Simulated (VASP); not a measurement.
# Si (I4_1/amd) in VASP: notebook, part 3 of 3

VASP 6.6.1. Earlier steps stand in the parts before.

## (5) Electric field gradients, LDA (zz strain of +2 %)

Contents of INCAR:

```
PREC = Accurate
ENCUT = 400
EDIFF = 1E-8
ISMEAR = -1
SIGMA = 0.08
LREAL = F
LASPH = T
NELM = 120
ALGO = Normal
ISIF = 2
LWAVE = F
LCHARG = F
GGA = CA
LEFG = T
NBANDS = 11
GGA_COMPAT = F
```

Contents of KPOINTS:

```
Automatic mesh
0
Gamma
  11 11 11
```

Contents of POSCAR:

```
Si
1.0
    0.0000000000      2.7154700000      2.7697794000
    2.7154700000      0.0000000000      2.7697794000
    2.7154700000      2.7154700000      0.0000000000
Si
2
Direct
    0.5000000000      0.5000000000      0.5000000000
    0.7500000000      0.7500000000      0.7500000000
```

Potentials or basis: VASP PAW LDA potentials, release 64 (Si).

Command:

```sh
cat potpaw_LDA.64/Si/POTCAR > POTCAR
mpirun -np 1 vasp_std > vasp.out
```

OUTCAR:

```text
PREC = Accurate
   ENCUT = 400
   EDIFF = 1E-8
   ISMEAR = -1
   LREAL = F
   LASPH = T
   NELM = 120
   ISIF = 2
   GGA = CA

 ion  position               nearest neighbor table
   1  0.500  0.500  0.500-   2 2.37   2 2.37   2 2.37   2 2.37
   2  0.750  0.750  0.750-   1 2.37   1 2.37   1 2.37   1 2.37

  LATTYP: Found a body centered tetragonal cell.
 ALAT       =     3.8402545022
 C/A-ratio  =     1.4424978336

  Lattice vectors:

 A1 = (  -2.7154700000,   0.0000000000,   2.7697794000)
 A2 = (   2.7154700000,   0.0000000000,   2.7697794000)
 A3 = (   0.0000000000,   2.7154700000,  -2.7697794000)
[... 550 lines left out ...]
  free  energy   TOTEN  =       -11.9016122655 eV

  energy  without entropy=      -11.9010892375  energy(sigma->0) =      -11.90135075

 Electric field gradients (V/A^2)
---------------------------------------------------------------------
 ion       V_xx      V_yy      V_zz      V_xy      V_xz      V_yz
---------------------------------------------------------------------
   1       0.066     0.066    -0.132    -0.000    -0.000    -0.000
   2       0.066     0.066    -0.132    -0.000    -0.000    -0.000
---------------------------------------------------------------------

 Electric field gradients after diagonalization (V/A^2)
 (convention: |V_zz| > |V_xx| > |V_yy|)
----------------------------------------------------------------------
 ion       V_xx      V_yy      V_zz     asymmetry (V_yy - V_xx)/ V_zz
----------------------------------------------------------------------
   1       0.066     0.066    -0.132       0.002
   2       0.066     0.066    -0.132       0.002
----------------------------------------------------------------------

           NMR quadrupolar parameters

 Cq : quadrupolar parameter    Cq=e*Q*V_zz/h
 eta: asymmetry parameters     (V_yy - V_xx)/ V_zz
 Q  : nuclear electric quadrupole moment in mb (millibarn)
----------------------------------------------------------------------
 ion       Cq(MHz)       eta       Q (mb)
----------------------------------------------------------------------
   1      -0.000       0.002       1.000
   2      -0.000       0.002       1.000
----------------------------------------------------------------------
```

OSZICAR:

```text
N       E                     dE             d eps       ncg     rms          rms(c)
DAV:   1     0.486750183743E+01    0.48675E+01   -0.28480E+03  2788   0.476E+02
DAV:   2    -0.116664576770E+02   -0.16534E+02   -0.15783E+02  3716   0.790E+01
DAV:   3    -0.121453295045E+02   -0.47887E+00   -0.47800E+00  3561   0.120E+01
DAV:   4    -0.121491408848E+02   -0.38114E-02   -0.38110E-02  3395   0.136E+00
DAV:   5    -0.121491817855E+02   -0.40901E-04   -0.40900E-04  3523   0.125E-01    0.486E+00
DAV:   6    -0.119798672500E+02    0.16931E+00   -0.94550E-02  3129   0.121E+00    0.290E+00
DAV:   7    -0.119014219435E+02    0.78445E-01   -0.17182E-01  3198   0.169E+00    0.205E-01
DAV:   8    -0.119016324168E+02   -0.21047E-03   -0.74427E-03  3171   0.467E-01    0.789E-02
DAV:   9    -0.119016066951E+02    0.25722E-04   -0.20640E-04  3463   0.753E-02    0.612E-02
DAV:  10    -0.119016123958E+02   -0.57007E-05   -0.15585E-05  3248   0.229E-02    0.246E-02
DAV:  11    -0.119016122625E+02    0.13330E-06   -0.87222E-07  3273   0.480E-03    0.201E-03
DAV:  12    -0.119016122655E+02   -0.29250E-08   -0.20712E-08  3316   0.841E-04
   1 F= -.11901612E+02 E0= -.11901351E+02  d E =-.523028E-03
```

stdout:

```text
POSCAR found type information on POSCAR Si
 POSCAR found :  1 types and       2 ions
 scaLAPACK will be used
 LDA part: xc-table for (Slater(with rela. corr.)+CA(PZ))
 , standard interpolation
 POSCAR, INCAR and KPOINTS ok, starting setup
 FFT: planning ... GRIDC
 FFT: planning ... GRID_SOFT
 FFT: planning ... GRID
 WAVECAR not read
 entering main loop
ion   1

ion   2
```

Run time: 73 s. Hardware: 1 thread of Intel Xeon (Emerald Rapids), shared host; peak memory 0.15 GiB.

Results:

| Item | Value |
| --- | --- |
| Free energy | -11.9016 eV |
| Pressure | -3.2 GPa |
| Band gap on the k mesh | 0.42 eV (least direct gap 2.43 eV) |
| Largest electric field gradient by atom | Si -0.13 V/Å² |

Levels at points of the mesh, in eV from the valence-band top:
```
           k point  band 2  band 3  band 4  band 5  band 6  band 7
(0.00, 0.00, 0.00)   -0.14    0.00    0.00    2.45    2.45    2.52
```

Caveat: the cell differs from its parent crystal (zz strain of +2 %); the cell stands under tension; without QUAD_EFG the Cq values of the log hold for a quadrupole moment of 1 mb, not for the nuclei. A k mesh can miss the band edges.

## (6) Electric field gradients, LDA (zz strain of -1 %)

Contents of INCAR:

```
SYSTEM = Si
PREC = Accurate ; ENCUT = 400
EDIFF = 1E-8 ; ISMEAR = -1
SIGMA = 0.08 ; LREAL = .False.
LASPH = .True. ; NELM = 120
ALGO = Normal ; ISIF = 2
LWAVE = .False. ; LCHARG = .False.
GGA = CA ; LEFG = .True.
NBANDS = 11 ; GGA_COMPAT = .False.
```

Contents of KPOINTS:

```
regular mesh
0
Gamma
  11 11 11
  0 0 0
```

Contents of POSCAR:

```
Si
1.0
    0.0000000000      2.7154700000      2.6883153000
    2.7154700000      0.0000000000      2.6883153000
    2.7154700000      2.7154700000      0.0000000000
Si
2
Direct
    0.5000000000      0.5000000000      0.5000000000
    0.7500000000      0.7500000000      0.7500000000
```

Potentials or basis: VASP PAW LDA potentials, release 64 (Si).

Command:

```sh
cat potpaw_LDA.64/Si/POTCAR > POTCAR
mpirun -np 1 vasp_std > vasp.out
```

OUTCAR:

```text
SYSTEM = Si
   PREC = Accurate
   ENCUT = 400
   EDIFF = 1E-8
   ISMEAR = -1
   LREAL = .False.
   LASPH = .True.
   NELM = 120
   ISIF = 2
   GGA = CA

 ion  position               nearest neighbor table
   1  0.500  0.500  0.500-   2 2.34   2 2.34   2 2.34   2 2.34
   2  0.750  0.750  0.750-   1 2.34   1 2.34   1 2.34   1 2.34

  LATTYP: Found a body centered tetragonal cell.
 ALAT       =     3.8402545022
 C/A-ratio  =     1.4000714267

  Lattice vectors:

 A1 = (   0.0000000000,  -2.7154700000,  -2.6883153000)
 A2 = (   0.0000000000,   2.7154700000,  -2.6883153000)
 A3 = (   2.7154700000,   0.0000000000,   2.6883153000)

Analysis of symmetry for initial positions (statically):
=====================================================================
 Subroutine PRICEL returns:
 Original cell was already a primitive cell.

 Routine SETGRP: Setting up the symmetry group for a
 body centered tetragonal supercell.

 Subroutine GETGRP returns: Found 16 space group operations
 (whereof  8 operations were pure point group operations)
 out of a pool of 16 trial point group operations.

The static configuration has the point symmetry D_2d.
 The point group associated with its full space group is D_4h.

Analysis of symmetry for dynamics (positions and initial velocities):
=====================================================================
 Subroutine PRICEL returns:
 Original cell was already a primitive cell.

 Routine SETGRP: Setting up the symmetry group for a
 body centered tetragonal supercell.

 Subroutine GETGRP returns: Found 16 space group operations
[... 484 lines left out ...]
      2       1.7955      2.00000
      3       3.1735      2.00000
      4       5.1360      1.99999
      5       8.7611      0.00000
      6       9.5923      0.00000
      7       9.9103      0.00000
      8      11.5025      0.00000
      9      11.8824      0.00000
     10      15.7725      0.00000
     11      16.4118      0.00000

 [... further k-points ...]

------------------------ aborting loop because EDIFF is reached ----------------------------------------

  FORCE on cell =-STRESS in cart. coord.  units (eV):
  Direction    XX          YY          ZZ          XY          YZ          ZX
  --------------------------------------------------------------------------------------
  -------------------------------------------------------------------------------------
  Total       -0.2112069     -0.2112069      0.0213597      0.0000000      0.0000000     -0.0000000
  in kB       -8.5352932     -8.5352932      0.8631903      0.0000000      0.0000000     -0.0000000
  external PRESSURE =      -5.4024654 kB  Pullay stress =       0.0000000 kB

 VOLUME and BASIS-vectors are now :
 -----------------------------------------------------------------------------
  energy-cutoff  :      400.00
  volume of cell :       39.65
      direct lattice vectors                 reciprocal lattice vectors
     0.000000000  2.715470000  2.688315300    -0.184130187  0.184130187  0.185990088
     2.715470000  0.000000000  2.688315300     0.184130187 -0.184130187  0.185990088
     2.715470000  2.715470000  0.000000000     0.184130187  0.184130187 -0.185990088

 POSITION                                       TOTAL-FORCE (eV/Angst)
 -----------------------------------------------------------------------------------
      2.71547      2.71547      2.68832        -0.000000     -0.000000      0.000000
      4.07320      4.07320      4.03247         0.000000      0.000000      0.000000
 -----------------------------------------------------------------------------------
    total drift:                                0.000000      0.000000     -0.000000

  FREE ENERGIE OF THE ION-ELECTRON SYSTEM (eV)
  ---------------------------------------------------
  free  energy   TOTEN  =       -11.9180915371 eV

  energy  without entropy=      -11.9175108882  energy(sigma->0) =      -11.91780121

 Electric field gradients (V/A^2)
---------------------------------------------------------------------
 ion       V_xx      V_yy      V_zz      V_xy      V_xz      V_yz
---------------------------------------------------------------------
   1      -0.051    -0.051     0.102    -0.000    -0.000    -0.000
   2      -0.051    -0.051     0.102    -0.000    -0.000    -0.000
---------------------------------------------------------------------

 Electric field gradients after diagonalization (V/A^2)
 (convention: |V_zz| > |V_xx| > |V_yy|)
----------------------------------------------------------------------
 ion       V_xx      V_yy      V_zz     asymmetry (V_yy - V_xx)/ V_zz
----------------------------------------------------------------------
   1      -0.051    -0.051     0.102       0.002
   2      -0.051    -0.051     0.102       0.002
----------------------------------------------------------------------

           NMR quadrupolar parameters

 Cq : quadrupolar parameter    Cq=e*Q*V_zz/h
 eta: asymmetry parameters     (V_yy - V_xx)/ V_zz
 Q  : nuclear electric quadrupole moment in mb (millibarn)
----------------------------------------------------------------------
 ion       Cq(MHz)       eta       Q (mb)
----------------------------------------------------------------------
   1       0.000       0.002       1.000
   2       0.000       0.002       1.000
----------------------------------------------------------------------
```

stdout:

```text
POSCAR found type information on POSCAR Si
 POSCAR found :  1 types and       2 ions
 scaLAPACK will be used
 LDA part: xc-table for (Slater(with rela. corr.)+CA(PZ))
 , standard interpolation
 POSCAR, INCAR and KPOINTS ok, starting setup
 FFT: planning ... GRIDC
 FFT: planning ... GRID_SOFT
 FFT: planning ... GRID
 WAVECAR not read
 entering main loop
ion   1

ion   2
```

Run time: 50 s. Hardware: 1 thread of Intel Xeon 8481C, shared host; peak memory 0.15 GiB.

Results:

```
Free energy                             : -11.9181 eV
Pressure                                : -0.5 GPa
Band gap on the k mesh                  : 0.37 eV (least direct gap 2.46 eV)
Largest electric field gradient by atom : Si +0.10 V/Å²
```

Stress tensor (GPa, compression positive):
```
-0.85  0.00  0.00
 0.00 -0.85  0.00
 0.00  0.00  0.09
```

Caveat: the cell differs from its parent crystal (zz strain of -1 %); without QUAD_EFG the Cq values of the log hold for a quadrupole moment of 1 mb, not for the nuclei.

## (7) Overview

```csv
cell,gap on the mesh (eV),pressure (GPa)
"a = 3.783, b = 3.783, c = 3.725 Å, angles 60.5, 60.5, 59.0°, 2 atoms",0.21,4.8
"a = 3.898, b = 3.898, c = 3.840 Å, angles 60.5, 60.5, 59.0°, 2 atoms",0.39,-4.0
"a = 3.879, b = 3.879, c = 3.840 Å, angles 60.3, 60.3, 59.3°, 2 atoms",0.42,-3.2
"a = 3.821, b = 3.821, c = 3.840 Å, angles 59.8, 59.8, 60.3°, 2 atoms",0.37,-0.5
```

Alike in all rows: task electric field gradients; level LDA; potentials or basis VASP PAW LDA potentials, release 64 (Si); no spin polarisation; k mesh 11 × 11 × 11; cutoff (eV) 400; smearing fermi-dirac 0.08 eV.

Caveats: the cell stands under tension (at least some runs); the cell stands under pressure (at least some runs).

Total energies depend on the potentials used, so only differences within one code and one set of settings carry meaning.
